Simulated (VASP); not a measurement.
The system is HfAl3N4.

```
CELL_PARAMETERS angstrom
-2.37843 2.37843 4.75687
2.37843 -2.37843 4.75687
2.37843 2.37843 -4.75687
ATOMIC_POSITIONS crystal
Hf 0.50000 0.50000 0.00000
Al 0.00000 0.00000 0.00000
Al 0.75000 0.25000 0.50000
Al 0.25000 0.75000 0.50000
N 0.75000 0.75000 0.00000
N 0.25000 0.25000 0.00000
N 0.50000 0.00000 0.50000
N 0.00000 0.50000 0.50000
```

- Program: VASP 6.6.1
- Task: relaxation of cell and atoms
- Functional: PBE
- Potentials or basis: VASP PAW PBE potentials, release 64 (Hf_pv, Al, N)
- Cutoff: 600 eV
- k mesh: 6 × 6 × 6
- Occupations: gaussian, width 0.1 eV
- Spin: no spin polarisation

At the start: pressure -34.8 GPa; volume 13.45 Å³/atom.

Question: How do energy, volume and symmetry change on relaxing?

Answer: Over 11 steps the energy falls by 589.3 meV/atom and the volume is 9.59 Å³/atom (-28.7 %); space group I4/mmm (No. 139, to 0.1 Å) before and after.

The path:
| step | energy change (eV) | largest force (eV/Å) | pressure (GPa) | volume (Å³) |
| --- | --- | --- | --- | --- |
| 1 | 0.0000 | 0.3560 | -34.84 | 107.64 |
| 2 | -3.2271 | 4.1854 | 39.68 | 68.19 |
| 3 | -4.3058 | 2.4883 | -1.57 | 78.31 |
| 4 | -4.3073 | 2.5673 | -0.14 | 77.78 |
| 5 | -4.6477 | 0.4986 | 3.94 | 75.53 |
| 6 | -4.6515 | 0.2460 | 4.63 | 75.28 |
| 7 | -4.6948 | 0.3047 | -3.53 | 77.84 |
| 8 | -4.7031 | 0.1420 | -1.33 | 77.09 |
| 9 | -4.7146 | 0.0577 | 0.20 | 76.63 |
| 10 | -4.7146 | 0.0567 | 0.23 | 76.62 |
| 11 | -4.7148 | 0.0026 | -0.15 | 76.75 |

Final structure:
```xyz
8
Lattice="-2.1486 2.1486 4.1560 2.1486 -2.1486 4.1560 2.1486 2.1486 -4.1560" Properties=species:S:1:pos:R:3 pbc="T T T"
Hf    0.0000    0.0000    4.1560
Al    0.0000    0.0000    0.0000
Al    0.0000    2.1486    2.0780
Al    2.1486    0.0000    2.0780
N     0.0000    0.0000    6.3644
N     0.0000    0.0000    1.9476
N     0.0000    2.1486    0.0000
N     2.1486    0.0000    0.0000
```

Caveat: the volume moved by over 15 % at a fixed basis, so the end points are rough; an odd number of electrons without spin polarisation forces a metal; a magnetic or distorted state may lie lower.

Timing: the PBE cell relaxation behind this (8 atoms in its input) took 9.3 min of wall time on one MPI rank of AMD EPYC 9R45 (Zen 5). Launch command: `mpirun -np 1 vasp_std > vasp.out`. The host was shared with other jobs.
